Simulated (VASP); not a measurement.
# Ho3N (I4/mmm) in VASP: notebook

Ho3N is run at these levels: PBE; tasks: single point.

Program: VASP 6.6.1. These are calculated values, not measurements. Logs are shortened: lines on timing, memory, paths and dates and some standing lists are left out, and cuts for length are marked.

## (1) The cell of the first run

Symmetry: I4/mmm, No. 139, tetragonal system. Conventional cell: a = 3.504 Å, b = 3.504 Å, c = 14.043 Å, α = 90.00°, β = 90.00°, γ = 90.00°. Ho (site symmetry 4mm) has 1 N at 2.31 Å within 3.1 Å. Ho (site symmetry 4/mmm) has 4 N at 2.48 Å and 12 Ho at 3.39 to 3.50 Å within 3.6 Å. N (site symmetry 4/mmm) has 6 Ho at 2.31 to 2.48 Å within 3.1 Å.

## (2) Single point, PBE (21.55 Å³/atom)

Input file INCAR:

```
SYSTEM = Ho3N
PREC = Accurate
ENCUT = 600
EDIFF = 1E-6
ISMEAR = 0
SIGMA = 0.1
LREAL = .False.
LASPH = .True.
NELM = 200
ALGO = Normal
ISIF = 2
LWAVE = .False.
LCHARG = .False.
GGA = PE
NBANDS = 24
GGA_COMPAT = .False.
LMAXMIX = 6
```

Input file KPOINTS:

```
Automatic mesh
0
Gamma
  14 14 14
  0 0 0
```

Input file POSCAR:

```
Ho3N
1.0
   -1.7517824086      1.7517824086      7.0213918805
    1.7517824086     -1.7517824086      7.0213918805
    1.7517824086      1.7517824086     -7.0213918805
Ho N
3 1
Direct
    0.6647969774      0.6647969774      0.0000000000
    0.3352030226      0.3352030226      0.0000000000
    0.0000000000      0.0000000000      0.0000000000
    0.5000000000      0.5000000000      0.0000000000
```

Potentials or basis: VASP PAW PBE potentials, release 64 (Ho_3, N), 4f in core.

Run with:

```bash
> cat potpaw_PBE.64/Ho_3/POTCAR potpaw_PBE.64/N/POTCAR > POTCAR
> mpirun -np 1 vasp_std > vasp.out
```

OUTCAR:

```text
SYSTEM = Ho3N
   PREC = Accurate
   ENCUT = 600
   EDIFF = 1E-6
   ISMEAR = 0
   LREAL = .False.
   LASPH = .True.
   NELM = 200
   ISIF = 2
   GGA = PE

 ion  position               nearest neighbor table
   1  0.665  0.665  0.000-   4 2.31   3 3.39   3 3.39   3 3.39   3 3.39   2 3.44   2 3.44   2 3.44
                             2 3.44
   2  0.335  0.335  0.000-   4 2.31   3 3.39   3 3.39   3 3.39   3 3.39   1 3.44   1 3.44   1 3.44
                             1 3.44
   3  0.000  0.000  0.000-   4 2.48   4 2.48   4 2.48   4 2.48   1 3.39   2 3.39   2 3.39   1 3.39
                             2 3.39   1 3.39   2 3.39   1 3.39
   4  0.500  0.500  0.000-   1 2.31   2 2.31   3 2.48   3 2.48   3 2.48   3 2.48

  LATTYP: Found a body centered tetragonal cell.
 ALAT       =     3.5035648172
 C/A-ratio  =     4.0081415626

  Lattice vectors:

 A1 = (  -1.7517824086,   1.7517824086,   7.0213918805)
 A2 = (   1.7517824086,  -1.7517824086,   7.0213918805)
 A3 = (   1.7517824086,   1.7517824086,  -7.0213918805)

Analysis of symmetry for initial positions (statically):
=====================================================================
 Subroutine PRICEL returns:
 Original cell was already a primitive cell.

 Routine SETGRP: Setting up the symmetry group for a
 body centered tetragonal supercell.

 Subroutine GETGRP returns: Found 16 space group operations
 (whereof 16 operations were pure point group operations)
 out of a pool of 16 trial point group operations.

The static configuration has the point symmetry D_4h.

Analysis of symmetry for dynamics (positions and initial velocities):
=====================================================================
 Subroutine PRICEL returns:
 Original cell was already a primitive cell.

 Routine SETGRP: Setting up the symmetry group for a
 body centered tetragonal supercell.

 Subroutine GETGRP returns: Found 16 space group operations
 (whereof 16 operations were pure point group operations)
 out of a pool of 16 trial point group operations.

The dynamic configuration has the point symmetry D_4h.

 Subroutine INISYM returns: Found 16 space group operations
 (whereof 16 operations are pure point group operations),
 and found     1 'primitive' translations

----------------------------------------------------------------------------------------

                                     Primitive cell

  volume of cell :      86.1873

  direct lattice vectors                    reciprocal lattice vectors
    -1.751782409  1.751782409  7.021391881     0.000000000  0.285423576  0.071210952
     1.751782409 -1.751782409  7.021391881     0.285423576  0.000000000  0.071210952
     1.751782409  1.751782409 -7.021391881     0.285423576  0.285423576  0.000000000

  length of vectors
     7.445631414  7.445631414  7.445631414     0.294172768  0.294172768  0.403649893

  position of ions in fractional coordinates (direct lattice)
     0.664796977  0.664796977  0.000000000
     0.335203023  0.335203023  0.000000000
     0.000000000  0.000000000  0.000000000
     0.500000000  0.500000000  0.000000000

  ion indices of the primitive-cell ions
   primitive index   ion index
                 1           1
                 2           2
                 3           3
                 4           4

----------------------------------------------------------------------------------------

 KPOINTS: Automatic mesh

Automatic generation of k-mesh.
 Grid dimensions read from file:
 generate k-points for:   14   14   14

 Generating k-lattice:

  Cartesian coordinates                     Fractional coordinates (reciprocal lattice)
     0.000000000  0.020387398  0.005086497     0.071428571  0.000000000  0.000000000
     0.020387398  0.000000000  0.005086497     0.000000000  0.071428571  0.000000000
     0.020387398  0.020387398  0.000000000     0.000000000  0.000000000  0.071428571

  Length of vectors
     0.021012341  0.021012341  0.028832135

  Shift w.r.t. Gamma in fractional coordinates (k-lattice)
     0.000000000  0.000000000  0.000000000

 Subroutine IBZKPT returns following result:
 ===========================================

 Found    244 irreducible k-points:

 Following reciprocal coordinates:
            Coordinates               Weight
  0.000000  0.000000  0.000000      1.000000
  0.071429  0.000000 -0.000000      8.000000
  0.142857 -0.000000  0.000000      8.000000
  0.214286  0.000000  0.000000      8.000000
  0.285714  0.000000  0.000000      8.000000
  0.357143 -0.000000  0.000000      8.000000
[... 16 lines left out ...]
  0.214286  0.142857  0.000000     16.000000
  0.285714  0.142857  0.000000     16.000000
 [... further k-points ...]
   k-points           NKPTS =    244   k-points in BZ     NKDIM =    244   number of bands    NBANDS=     24
   number of dos      NEDOS =    301   number of ions     NIONS =      4
   total plane-waves  NPLWV = 216000
   dimension x,y,z NGX =    60 NGY =   60 NGZ =   60
   dimension x,y,z NGXF=   120 NGYF=  120 NGZF=  120
   ions per type =               3   1
   NGX,Y,Z   is equivalent  to a cutoff of  13.40, 13.40, 13.40 a.u.
   NGXF,Y,Z  is equivalent  to a cutoff of  26.79, 26.79, 26.79 a.u.
 SYSTEM =  Ho3N
   PREC   = accura    normal or accurate (medium, high low for compatibility)
   ISTART =      0    job   : 0-new  1-cont  2-samecut
   ICHARG =      2    charge: 1-file 2-atom 10-const
   ISPIN  =      1    spin polarized calculation?
   LNONCOLLINEAR =      F non collinear calculations
   LSORBIT =      F    spin-orbit coupling
   LASPH  =      T    aspherical Exc in radial PAW
   ENCUT  =  600.0 eV  44.10 Ry    6.64 a.u.  14.87 14.87 14.87*2*pi/ulx,y,z
   NELM   =    200;   NELMIN=  2; NELMDL= -5     # of ELM steps
   EDIFF  = 0.1E-05   stopping-criterion for ELM
   LREAL  =      F    real-space projection
   EDIFFG = 0.1E-04   stopping-criterion for IOM
   NSW    =      0    number of steps for IOM
   IBRION =     -1    ionic relax: 0-MD 1-quasi-New 2-CG
   NFREE  =      0    steps in history (QN), initial steepest desc. (CG)
   ISIF   =      2    stress and relaxation
   ISYM   =      2    0-nonsym 1-usesym 2-fastsym
   POTIM  = 0.5000    time-step for ionic-motion
   TEBEG  =    0.0;   TEEND  =   0.0 temperature during run
   PSTRESS=    0.0 pullay stress
   NELECT =      32.0000    total number of electrons
   NUPDOWN=      -1.0000    fix difference up-down
   EMIN   =  10.00;   EMAX   =-10.00  energy-range for DOS
   EFERMI =   0.00;   METHOD = LEGACY
   ISMEAR =     0;   SIGMA  =   0.10  broadening in eV -4-tet -1-fermi 0-gaus
   EFERMI_NEDOS =   21; number of points for ismear=-14 and -15
   IALGO  =     38    algorithm
   IMIX   =      4    mixing-type and parameters
     AMIX     =   0.40;   BMIX     =  1.00
     AMIX_MAG =   1.60;   BMIX_MAG =  1.00
  volume/ion in A,a.u.               =      21.55       145.41
  Fermi-wavevector in a.u.,A,eV,Ry     =   1.176640  2.223527 18.837020  1.384482
  Thomas-Fermi vector in A             =   2.313000
   LORBIT       =      0    0 simple, 1 ext, 2 COOP (PROOUT), +10 PAW based schemes
   GGA     = PE    functional components
   LHFCALC =     F    Hartree Fock is set to
   AEXX    =    0.0000 exact exchange contribution
   IVDW    =     0    specifies the selected vdW correction
   LEPSILON=     F    determine dielectric tensor
   LRPA    =     F    only Hartree local field effects (RPA)
 non-spin polarized calculation
 Gauss-broadening in eV      SIGMA  =   0.10
  energy-cutoff  :      600.00
  volume of cell :       86.19
 maximum number of plane-waves:      2908
   NGX = 29   NGY = 29   NGZ = 29

 number of electron      32.0000001 magnetization

 Free energy of the ion-electron system (eV)
  ---------------------------------------------------
  ext. energy  EPLUGINS =         0.00000000
  ---------------------------------------------------
  free energy    TOTEN  =       -24.89379584 eV

  energy without entropy =      -24.87731449  energy(sigma->0) =      -24.88555517

 E-fermi :   4.0123     XC(G=0): -10.6510

 val. band max:        4.0115778347   @ k =  -0.4286  -0.4286   0.1429
 cond. band min:       4.0167606931   @ k =  -0.4286   0.4286   0.2143
 fundamental gap:      0.0051828584
 Fermi energy:         4.0123036953

 k-point     1 :       0.0000    0.0000    0.0000
  band No.  band energies     occupation
      1     -19.9269      2.00000
      2     -19.8875      2.00000
      3     -19.5332      2.00000
      4     -19.5332      2.00000
      5     -19.5129      2.00000
      6     -19.5129      2.00000
[... 16 lines left out ...]
     23       8.1254      0.00000
     24       8.5561      0.00000

 k-point     2 :       0.0714    0.0000   -0.0000
  band No.  band energies     occupation
      1     -19.9408      2.00000
      2     -19.8948      2.00000
      3     -19.5374      2.00000
      4     -19.5330      2.00000
      5     -19.5087      2.00000
      6     -19.5039      2.00000
[... 16 lines left out ...]
     23       8.1849      0.00000
     24       8.2432      0.00000

 k-point     3 :       0.1429   -0.0000    0.0000
  band No.  band energies     occupation
      1     -19.9737      2.00000
      2     -19.9244      2.00000
      3     -19.5544      2.00000
      4     -19.5272      2.00000
      5     -19.4872      2.00000
      6     -19.4835      2.00000
[... 16 lines left out ...]
     23       7.8830      0.00000
     24       8.1828      0.00000

 k-point     4 :       0.2143    0.0000    0.0000
  band No.  band energies     occupation
      1     -20.0243      2.00000
      2     -19.9681      2.00000
      3     -19.5748      2.00000
      4     -19.5125      2.00000
      5     -19.4984      2.00000
      6     -19.4583      2.00000
[... 16 lines left out ...]
     23       7.5882      0.00000
     24       8.0713      0.00000

 k-point     5 :       0.2857    0.0000    0.0000
  band No.  band energies     occupation
      1     -20.0938      2.00000
      2     -20.0031      2.00000
      3     -19.6331      2.00000
      4     -19.5809      2.00000
      5     -19.4897      2.00000
      6     -19.4329      2.00000
[... 16 lines left out ...]
     23       7.4125      0.00000
     24       8.1645      0.00000

 k-point     6 :       0.3571   -0.0000    0.0000
  band No.  band energies     occupation
      1     -20.1626      2.00000
      2     -20.0224      2.00000
      3     -19.7611      2.00000
      4     -19.5746      2.00000
      5     -19.4609      2.00000
      6     -19.4135      2.00000
[... 16 lines left out ...]
     23       7.7180      0.00000
     24       8.3842      0.00000
[... 379 lines left out ...]
 k-point    21 :      -0.0714    0.0714    0.0000
  band No.  band energies     occupation
      1     -19.9344      2.00000
      2     -19.9182      2.00000
      3     -19.5540      2.00000
      4     -19.5321      2.00000
      5     -19.4996      2.00000
      6     -19.4974      2.00000
[... 16 lines left out ...]
     23       7.9483      0.00000
     24       8.1961      0.00000

 k-point    22 :       0.1429    0.1429    0.0000
  band No.  band energies     occupation
      1     -19.9793      2.00000
      2     -19.9164      2.00000
      3     -19.6462      2.00000
      4     -19.5424      2.00000
      5     -19.5120      2.00000
      6     -19.4703      2.00000
[... 16 lines left out ...]
     23       7.6123      0.00000
     24       8.4239      0.00000

 k-point    23 :       0.2143    0.1429    0.0000
  band No.  band energies     occupation
      1     -19.9874      2.00000
      2     -19.9400      2.00000
      3     -19.6853      2.00000
      4     -19.5762      2.00000
      5     -19.5474      2.00000
      6     -19.5054      2.00000
[... 16 lines left out ...]
     23       7.4907      0.00000
     24       8.3516      0.00000

 k-point    24 :       0.2857    0.1429    0.0000
  band No.  band energies     occupation
      1     -20.0376      2.00000
      2     -19.9542      2.00000
      3     -19.7104      2.00000
      4     -19.6854      2.00000
      5     -19.5286      2.00000
      6     -19.4947      2.00000
[... 16 lines left out ...]
     23       7.9003      0.00000
     24       8.4537      0.00000

 [... further k-points ...]

------------------------ aborting loop because EDIFF is reached ----------------------------------------

  FORCE on cell =-STRESS in cart. coord.  units (eV):
  Direction    XX          YY          ZZ          XY          YZ          ZX
  --------------------------------------------------------------------------------------
  -------------------------------------------------------------------------------------
  Total        1.5466583      1.5466583      1.7272456      0.0000000      0.0000000     -0.0000000
  in kB       28.7515613     28.7515613     32.1085839      0.0000000      0.0000000     -0.0000000
  external PRESSURE =      29.8705688 kB  Pullay stress =       0.0000000 kB

 VOLUME and BASIS-vectors are now :
 -----------------------------------------------------------------------------
  energy-cutoff  :      600.00
  volume of cell :       86.19
      direct lattice vectors                 reciprocal lattice vectors
    -1.751782409  1.751782409  7.021391881     0.000000000  0.285423576  0.071210952
     1.751782409 -1.751782409  7.021391881     0.285423576  0.000000000  0.071210952
     1.751782409  1.751782409 -7.021391881     0.285423576  0.285423576  0.000000000

 POSITION                                       TOTAL-FORCE (eV/Angst)
 -----------------------------------------------------------------------------------
      0.00000      0.00000      9.33560        -0.000000     -0.000000      0.050684
      0.00000      0.00000      4.70718        -0.000000     -0.000000     -0.050684
      0.00000      0.00000      0.00000         0.000000      0.000000     -0.000000
      0.00000      0.00000      7.02139         0.000000      0.000000     -0.000000
 -----------------------------------------------------------------------------------
    total drift:                                0.000000     -0.000000      0.000000

  FREE ENERGIE OF THE ION-ELECTRON SYSTEM (eV)
  ---------------------------------------------------
  free  energy   TOTEN  =       -24.8937958448 eV

  energy  without entropy=      -24.8773144927  energy(sigma->0) =      -24.88555517
```

It took 16 min on 1 thread of Intel Xeon 6975P-C (Granite Rapids), shared host; peak memory 0.87 GiB.

What came out:

```
Free energy            : -24.8938 eV
Pressure               : 3.0 GPa
Largest force          : 0.051 eV/Å
Band gap on the k mesh : zero (bands 16 and 17 overlap by 1.18 eV)
```

Forces on the atoms (eV/Å):
```
Ho   0.000  0.000  0.051
Ho   0.000  0.000 -0.051
Ho   0.000  0.000  0.000
N    0.000  0.000  0.000
```

Stress tensor (GPa, compression positive):
```
2.88 0.00 0.00
0.00 2.88 0.00
0.00 0.00 3.21
```

Levels at points of the mesh, in eV from the Fermi level:
| k point | band 12 | band 13 | band 14 | band 15 | band 16 | band 17 | band 18 | band 19 | band 20 | band 21 |
| --- | --- | --- | --- | --- | --- | --- | --- | --- | --- | --- |
| (0.00, 0.00, 0.00) | -3.35 | -2.19 | -1.94 | -1.94 | -0.77 | -0.56 | 1.55 | 1.85 | 1.85 | 2.39 |
| (0.50, 0.00, 0.00) | -4.06 | -3.65 | -1.51 | -1.05 | -0.11 | 0.86 | 1.11 | 1.27 | 1.80 | 2.39 |
| (0.50, 0.50, 0.00) | -3.01 | -2.88 | -1.89 | -1.11 | -0.86 | -0.49 | 0.51 | 1.30 | 3.85 | 3.93 |
| (0.50, 0.50, 0.50) | -3.13 | -2.28 | -1.99 | -1.99 | -1.30 | 1.02 | 1.05 | 2.43 | 2.43 | 3.01 |

Caveat: spin-orbit coupling is left out, which moves the levels of the heavy elements; the 4f electrons are frozen in the core, so they carry no moment and show no levels; the run has no spin polarisation.

## (3) Single point, PBE

This run uses another cell than the first one, of 22.21 Å³/atom.

Input file INCAR:

```
  ALGO = Normal
  EDIFF = 1E-6
  ENCUT = 600
  GGA = PE
  GGA_COMPAT = False
  ISIF = 2
  ISMEAR = 0
  LASPH = True
  LCHARG = True
  LELF = True
  LMAXMIX = 6
  LREAL = False
  LVHAR = True
  LWAVE = False
  NBANDS = 24
  NELM = 200
  PREC = Accurate
  SIGMA = 0.1
```

Input file KPOINTS:

```
k-points
0
Gamma
  14 14 14
```

Input file POSCAR:

```
Ho3N
1.0
   -1.7716443296      1.7716443296      7.0771552545
    1.7716443296     -1.7716443296      7.0771552545
    1.7716443296      1.7716443296     -7.0771552545
Ho N
3 1
Direct
    0.6635479596      0.6635479596      0.0000000000
    0.3364520404      0.3364520404      0.0000000000
    0.0000000000      0.0000000000      0.0000000000
    0.5000000000      0.5000000000      0.0000000000
```

Potentials or basis: VASP PAW PBE potentials, release 64 (Ho_3, N), 4f in core.

Run with:

```bash
> cat potpaw_PBE.64/Ho_3/POTCAR potpaw_PBE.64/N/POTCAR > POTCAR
> mpirun -np 1 vasp_std > vasp.out
```

Wall time 15 min (1 thread of Intel Xeon 6975P-C (Granite Rapids), shared host); peak memory 0.89 GiB.

Results (log left out):

```yaml
Free_energy: -24.9223 eV
Pressure: 0.7 GPa
Largest_force: 0.057 eV/Å
Band_gap_on_the_k_mesh: zero (bands 16 and 17 overlap by 1.10 eV)
```

Forces in eV/Å, atoms in the order of the input:
```
Ho   0.000  0.000  0.057
Ho   0.000  0.000 -0.057
Ho   0.000  0.000  0.000
N    0.000  0.000  0.000
```

Stress tensor (GPa, compression positive):
```
0.56 0.00 0.00
0.00 0.56 0.00
0.00 0.00 0.96
```

Levels at points of the mesh, in eV from the Fermi level:
```
           k point  band 14  band 15  band 16  band 17  band 18  band 19
(0.00, 0.00, 0.00)    -1.97    -1.97    -0.76    -0.48     1.36     1.82
(0.50, 0.00, 0.00)    -1.50    -1.05    -0.14     0.80     1.07     1.20
(0.50, 0.50, 0.00)    -1.83    -1.04    -0.82    -0.48     0.51     1.20
(0.50, 0.50, 0.50)    -2.01    -2.01    -1.25     0.99     1.11     2.34
```

Caveat: spin-orbit coupling is left out, which moves the levels of the heavy elements; the 4f electrons are frozen in the core, so they carry no moment and show no levels; the run has no spin polarisation.
